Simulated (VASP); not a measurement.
# InSb in VASP: single point with PBE+D3(BJ)

Aim: the single point of InSb with PBE+D3(BJ).

Program: VASP 6.6.1. These are calculated values, not measurements. Logs are shortened: lines on timing, memory, paths and dates and some standing lists are left out, and cuts for length are marked.

## Step 1: The cell of the first run

The cell holds a slab with vacuum, 4 atoms: a = 4.645 Å, b = 4.645 Å, c = 19.049 Å, α = 90.00°, β = 90.00°, γ = 120.00°.

## Step 2: Single point, PBE+D3(BJ) (layers slid over each other, then relaxed in part)

Input file INCAR:

```
ALGO = Normal
DIPOL = 0.5 0.5 0.349
EDIFF = 1E-6
ENCUT = 400
GGA = PE
GGA_COMPAT = False
IDIPOL = 3
ISIF = 2
ISMEAR = 0
IVDW = 12
LASPH = True
LCHARG = False
LDIPOL = True
LREAL = False
LWAVE = False
NBANDS = 26
NELM = 120
NELMDL = -8
PREC = Accurate
SIGMA = 0.05
```

Input file KPOINTS:

```
k-points
0
Gamma
  6 6 1
```

Input file POSCAR:

```
InSb
1.0
    4.6453220799      0.0000000000      0.0000000000
   -2.3226610400      4.0229669299      0.0000000000
    0.0000000000      0.0000000000     19.0491156800
In Sb
2 2
Direct
    0.3333333333      0.6666666667      0.2898242863
    0.1666666667      1.6666666667      0.4725387956
    0.6666666667      0.3333333333      0.2362314385
    0.5000000000      1.3333333333      0.3971717117
```

Potentials or basis: VASP PAW PBE potentials, release 64 (In_d, Sb).

Run with:

```sh
> cat potpaw_PBE.64/In_d/POTCAR potpaw_PBE.64/Sb/POTCAR > POTCAR
> mpirun -np 1 vasp_std > vasp.out
```

OUTCAR:

```text
EDIFF = 1E-6
   ENCUT = 400
   GGA = PE
   ISIF = 2
   ISMEAR = 0
   IVDW = 12
   LASPH = True
   LREAL = False
   NELM = 120
   NELMDL = -8
   PREC = Accurate
 IVDW          = 12

 ion  position               nearest neighbor table
   1  0.333  0.667  0.290-   3 2.87   3 2.87   3 2.87   4 2.89   4 3.46   2 3.57
   2  0.167  0.667  0.473-   4 3.04   4 3.04   4 3.04   1 3.57
   3  0.667  0.333  0.236-   1 2.87   1 2.87   1 2.87   4 3.16
   4  0.500  0.333  0.397-   1 2.89   2 3.04   2 3.04   2 3.04   3 3.16   1 3.46

  LATTYP: Found a hexagonal cell.
 ALAT       =     4.6453220799
 C/A-ratio  =     4.1007093485

  Lattice vectors:

 A1 = (   4.6453220799,   0.0000000000,   0.0000000000)
 A2 = (  -2.3226610400,   4.0229669299,   0.0000000000)
 A3 = (   0.0000000000,   0.0000000000,  19.0491156800)

Analysis of symmetry for initial positions (statically):
=====================================================================
 Subroutine PRICEL returns:
 Original cell was already a primitive cell.

 Routine SETGRP: Setting up the symmetry group for a
 hexagonal supercell.

 Subroutine GETGRP returns: Found  1 space group operations
 (whereof  1 operations were pure point group operations)
 out of a pool of 24 trial point group operations.

The static configuration has the point symmetry C_1 .

Analysis of symmetry for dynamics (positions and initial velocities):
=====================================================================
 Subroutine PRICEL returns:
 Original cell was already a primitive cell.

 Routine SETGRP: Setting up the symmetry group for a
 hexagonal supercell.

 Subroutine GETGRP returns: Found  1 space group operations
 (whereof  1 operations were pure point group operations)
 out of a pool of 24 trial point group operations.

The dynamic configuration has the point symmetry C_1 .

 Subroutine INISYM returns: Found  1 space group operations
 (whereof  1 operations are pure point group operations),
 and found     1 'primitive' translations

----------------------------------------------------------------------------------------

                                     Primitive cell

  volume of cell :     355.9894

  direct lattice vectors                    reciprocal lattice vectors
     4.645322080  0.000000000  0.000000000     0.215270326  0.124286381  0.000000000
[... 88 lines left out ...]
   NSW    =      0    number of steps for IOM
   IBRION =     -1    ionic relax: 0-MD 1-quasi-New 2-CG
   NFREE  =      0    steps in history (QN), initial steepest desc. (CG)
   ISIF   =      2    stress and relaxation
   ISYM   =      2    0-nonsym 1-usesym 2-fastsym
   POTIM  = 0.5000    time-step for ionic-motion
   TEBEG  =    0.0;   TEEND  =   0.0 temperature during run
   PSTRESS=    0.0 pullay stress
   NELECT =      36.0000    total number of electrons
   NUPDOWN=      -1.0000    fix difference up-down
   EMIN   =  10.00;   EMAX   =-10.00  energy-range for DOS
   EFERMI =   0.00;   METHOD = LEGACY
   ISMEAR =     0;   SIGMA  =   0.05  broadening in eV -4-tet -1-fermi 0-gaus
   EFERMI_NEDOS =   21; number of points for ismear=-14 and -15
   IALGO  =     38    algorithm
   IMIX   =      4    mixing-type and parameters
     AMIX     =   0.40;   BMIX     =  1.00
     AMIX_MAG =   1.60;   BMIX_MAG =  1.00
  volume/ion in A,a.u.               =      89.00       600.58
  Fermi-wavevector in a.u.,A,eV,Ry     =   0.762717  1.441326  7.915011  0.581737
  Thomas-Fermi vector in A             =   1.862240
   LORBIT       =      0    0 simple, 1 ext, 2 COOP (PROOUT), +10 PAW based schemes
   GGA     = PE    functional components
   LHFCALC =     F    Hartree Fock is set to
   AEXX    =    0.0000 exact exchange contribution
   IVDW    =    12    specifies the selected vdW correction
   LEPSILON=     F    determine dielectric tensor
   LRPA    =     F    only Hartree local field effects (RPA)
 non-spin polarized calculation
 Gauss-broadening in eV      SIGMA  =   0.05
  energy-cutoff  :      400.00
  volume of cell :      355.99
 maximum number of plane-waves:      6493
   NGX = 15   NGY = 15   NGZ = 63

 dipolmoment           0.000000      0.000000      0.016427 electrons x Angstroem

 number of electron      36.0000033 magnetization

 dipolmoment           0.000000      0.000000     -0.001339 electrons x Angstroem

 Free energy of the ion-electron system (eV)
  ---------------------------------------------------
  ext. energy  EPLUGINS =         0.00000000
  ---------------------------------------------------
  free energy    TOTEN  =       -12.60286869 eV

  energy without entropy =      -12.60137363  energy(sigma->0) =      -12.60212116

 E-fermi :  -0.5600     XC(G=0):  -4.0054

 val. band max:       -0.5708088152   @ k =   0.5000   0.5000   0.0000
 cond. band min:      -0.5491022120   @ k =   0.0000   0.0000   0.0000
 fundamental gap:      0.0217066032
 Fermi energy:        -0.5599555155

 k-point     1 :       0.0000    0.0000    0.0000
  band No.  band energies     occupation
      1     -15.2865      2.00000
      2     -15.2786      2.00000
      3     -15.2587      2.00000
      4     -15.2474      2.00000
      5     -15.2050      2.00000
      6     -14.8391      2.00000
[... 569 lines left out ...]
     25       4.2934      0.00000
     26       4.8780      0.00000

------------------------ aborting loop because EDIFF is reached ----------------------------------------

 vacuum level on the upper side and lower side of the slab       (xc-potential included)        -0.141        -0.105

 Edisp (eV)   -0.94004

 E8    (eV) :    -0.4721

  FORCE on cell =-STRESS in cart. coord.  units (eV):
  Direction    XX          YY          ZZ          XY          YZ          ZX
  --------------------------------------------------------------------------------------
  -------------------------------------------------------------------------------------
  Total       0.00894    -0.67850     0.00034    -0.22403     0.12624    -0.28291
  in kB       0.04024    -3.05367     0.00152    -1.00826     0.56815    -1.27329
  external pressure =       -1.00 kB  Pullay stress =        0.00 kB

 VOLUME and BASIS-vectors are now :
 -----------------------------------------------------------------------------
  energy-cutoff  :      400.00
  volume of cell :      355.99
      direct lattice vectors                 reciprocal lattice vectors
     4.645322080  0.000000000  0.000000000     0.215270326  0.124286381  0.000000000
    -2.322661040  4.022966930  0.000000000     0.000000000  0.248572762  0.000000000
     0.000000000  0.000000000 19.049115680     0.000000000  0.000000000  0.052495875

 POSITION                                       TOTAL-FORCE (eV/Angst)
 -----------------------------------------------------------------------------------
     -0.00000      2.68198      5.52090        -0.436617      0.176979     -0.002074
     -0.77422      2.68198      9.00145         0.011092     -0.012670      0.004663
      2.32266      1.34099      4.50000         0.388598     -0.165226     -0.012906
      1.54844      1.34099      7.56577         0.036927      0.000918      0.010318
 -----------------------------------------------------------------------------------
    total drift:                               -0.000218     -0.000176     -0.001806

  FREE ENERGIE OF THE ION-ELECTRON SYSTEM (eV)
  ---------------------------------------------------
  free  energy   TOTEN  =       -13.5429048828 eV

  energy  without entropy=      -13.5414098189  energy(sigma->0) =      -13.54215735

 vacuum level on the upper side and lower side of the slab         3.459         3.503
```

OSZICAR:

```text
N       E                     dE             d eps       ncg     rms          rms(c)
DAV:   1     0.244558721458E+03    0.24456E+03   -0.12671E+04  1112   0.913E+02
DAV:   2     0.740680014687E+01   -0.23715E+03   -0.23358E+03  1194   0.262E+02
DAV:   3    -0.121149372706E+02   -0.19522E+02   -0.19419E+02  1336   0.104E+02
[... 17 lines left out ...]
DAV:  21    -0.126028137239E+02   -0.35260E-04   -0.64145E-07  1002   0.265E-03    0.123E-03
DAV:  22    -0.126028560421E+02   -0.42318E-04   -0.13010E-06   982   0.338E-03    0.104E-03
DAV:  23    -0.126028644973E+02   -0.84552E-05   -0.23791E-07   944   0.178E-03    0.462E-04
DAV:  24    -0.126028684813E+02   -0.39840E-05   -0.20033E-07   880   0.131E-03    0.298E-04
DAV:  25    -0.126028686929E+02   -0.21154E-06   -0.10699E-08   966   0.658E-04
   1 F= -.13542905E+02 E0= -.13542157E+02  d E =-.149506E-02
```

stdout:

```text
POSCAR found type information on POSCAR InSb
 POSCAR found :  2 types and       4 ions
 scaLAPACK will be used
 LDA part: xc-table for (Slater+PW92), standard interpolation
 POSCAR, INCAR and KPOINTS ok, starting setup
 FFT: planning ... GRIDC
 FFT: planning ... GRID_SOFT
 FFT: planning ... GRID
 WAVECAR not read
 entering main loop
```

Run time: 3.9 min. Hardware: 1 thread of Intel Xeon 8481C, shared host; peak memory 0.39 GiB.

What came out:

```
Free energy                : -13.5429 eV
Largest force              : 0.471 eV/Å
Band gap on the k mesh     : zero (bands 18 and 19 overlap by 0.02 eV)
Dispersion energy per atom : -0.235 eV
```

Forces on the atoms (eV/Å):
```
In  -0.437  0.177 -0.002
In   0.011 -0.013  0.005
Sb   0.389 -0.165 -0.013
Sb   0.037  0.001  0.010
```

Caveat: the cell differs from its parent crystal (layers slid over each other, then relaxed in part); spin-orbit coupling is left out, which moves the levels of the heavy elements.

The gap in the log of VASP goes by the Fermi energy; the results here count the filled bands.